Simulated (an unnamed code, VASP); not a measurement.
**GaN in VASP and in the unnamed code**

```
Ga N
1.0
     3.04140    0.00000    0.00000
    -1.52070    2.63393    0.00000
     0.00000    0.00000    4.83000
Ga N
2 2
Direct
  0.33333 0.66667 0.99930
  0.66667 0.33333 0.49930
  0.33333 0.66667 0.37570
  0.66667 0.33333 0.87570
```

Alike in both runs: task single point; functional LDA; k mesh 12 × 12 × 6; occupations gaussian, width 0.05 eV; no spin polarisation.

|  | VASP | unnamed code |
| --- | --- | --- |
| version | VASP 6.6.1 | unnamed code |
| potentials or method | VASP PAW LDA potentials, release 64 (Ga_d, N) | scalar-relativistic, plane waves, PAW |
| plane-wave cutoff (eV) | 520 | 520 |
| valence electrons in the cell | 36 | 36 |

```csv
,VASP,unnamed code,unnamed code less VASP
gap on the k mesh at the Fermi level (eV),3.08,3.06,-0.012
rms of the force components (eV/Å),0.333,0.326,-0.0070
```

LDA's correlation is that of Perdew and Zunger in VASP and of Perdew and Wang (1992) in the unnamed code. Atom by atom the forces differ by 0.007 eV/Å (rms over components).

Time and hardware:

|  | VASP | unnamed code |
| --- | --- | --- |
| wall time | not given | 13 s |
| run on | 1 core | 1 thread |
| processor | Intel Xeon 6975P-C (Granite Rapids) | Arm Neoverse N1 |
| launch command | `mpirun -np 1 vasp_std > vasp.out` | `dft run input.yaml --threads 1 --pin off --max-ram 2048MiB --backend cpu --events-out ev --progress --plain --runs-dir out` |

Each time is that of a single run on a host shared with other jobs, which can slow it. A run may also have computed things that aren't shown. The unnamed code was a development build.
